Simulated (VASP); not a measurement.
Set up this calculation in VASP 6.6.1, as the native input.

```
Task                   : single point
Functional             : RPBE
Dispersion             : D4
Potentials or basis    : VASP PAW PBE potentials, release 64 (Ga_d, Ge_d)
Cutoff                 : 500 eV
k mesh                 : 4 × 4 × 4
Occupations            : gaussian, width 0.1 eV
Spin                   : no spin polarisation
Dipole correction      : no
Further INCAR settings : ALGO = Normal; EDIFF = 1e-06; NBANDS = 20
```

The structure of GaGe lies in POSCAR:

```
GaGe
1.0
    0.0000000000      2.8978440000      2.8978440000
    2.8978440000      0.0000000000      2.8978440000
    2.8978440000      2.8978440000      0.0000000000
Ga Ge
1 1
Direct
    0.7500000000      0.7500000000      0.7500000000
    0.0000000000      0.0000000000      0.0000000000
```

The input as run:

INCAR

```
PREC = Accurate ; ENCUT = 500
EDIFF = 1E-6 ; ISMEAR = 0
SIGMA = 0.1 ; LREAL = False
LASPH = True ; NELM = 120
ALGO = Normal ; ISIF = 2
LWAVE = False ; LCHARG = True
GGA = RP ; IVDW = 13
LELF = True ; LVHAR = True
NBANDS = 20 ; GGA_COMPAT = False
```

KPOINTS

```
Automatic mesh
0
Gamma
  4 4 4
```

Potentials or basis: VASP PAW PBE potentials, release 64 (Ga_d, Ge_d).

Run with:

```sh
$ cat potpaw_PBE.64/Ga_d/POTCAR potpaw_PBE.64/Ge_d/POTCAR > POTCAR
$ mpirun -np 1 vasp_std > vasp.out
```

It gave:

```yaml
Pressure: -3.2 GPa
Band_gap_on_the_k_mesh: zero (an odd number of electrons rules out a gap without spin polarisation)
Dispersion_energy_per_atom: -0.619 eV
```

Caveat: the k points lie up to 0.47 Å⁻¹ apart, too coarse for converged energies and pressures of a metal; the PAW data sets were made with another functional, which shifts forces and pressure a little; an odd number of electrons without spin polarisation forces a metal; a magnetic or distorted state may lie lower.

Run time: 16 s on 1 thread of Intel Xeon 8481C, with other jobs on the host, peak memory 0.16 GiB.
